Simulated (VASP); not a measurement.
Runs of VASP 6.6.1 on GaN. The structure is that of space group Cm (No. 8), or close to it. The cells are those of the table. 

| cell | gap on the mesh (eV) | pressure (GPa) | largest force (eV/Å) |
| --- | --- | --- | --- |
| a = 3.180, b = 3.180, c = 11.306 Å, angles 69.4, 69.4, 60.0°, 8 atoms | 1.97 | 0.9 | 1.29 |
| a = 3.180, b = 3.180, c = 10.342 Å, angles 87.8, 87.8, 60.0°, 8 atoms | (a) | 1.7 | 0.84 |
| a = 3.180, b = 3.180, c = 10.693 Å, angles 77.1, 77.1, 60.0°, 8 atoms | 1.52 | 0.8 | 0.90 |
| a = 3.180, b = 3.180, c = 10.584 Å, angles 79.2, 79.2, 60.0°, 8 atoms | (b) | 1.2 | 1.02 |
| a = 3.180, b = 3.180, c = 10.373 Å, angles 85.6, 85.6, 60.0°, 8 atoms | 1.76 | 1.2 | 1.73 |

Alike in all rows: task single point; level r2SCAN; potentials or basis VASP PAW PBE potentials, release 64 (Ga_d, N); no spin polarisation; k mesh 10 × 10 × 3; cutoff (eV) 520; smearing gaussian 0.05 eV.

Question: Fill in the values left out.

Answer: (a) 2.16; (b) 1.28.

Caveats: the PAW data sets were made with another functional, which shifts forces and pressure a little.

A k mesh can miss the band edges, and the runs leave out spin-orbit coupling on Ga.

Timing: 5 timed runs behind this (r2SCAN single point; inputs of 8 atoms) needed 8.5 to 34 min of wall time each (median 13 min), on one MPI rank of various AMD EPYC and Intel Xeon processors. Launch command: `mpirun -np 1 vasp_std > vasp.out`. The hosts were shared, so the times are rough.
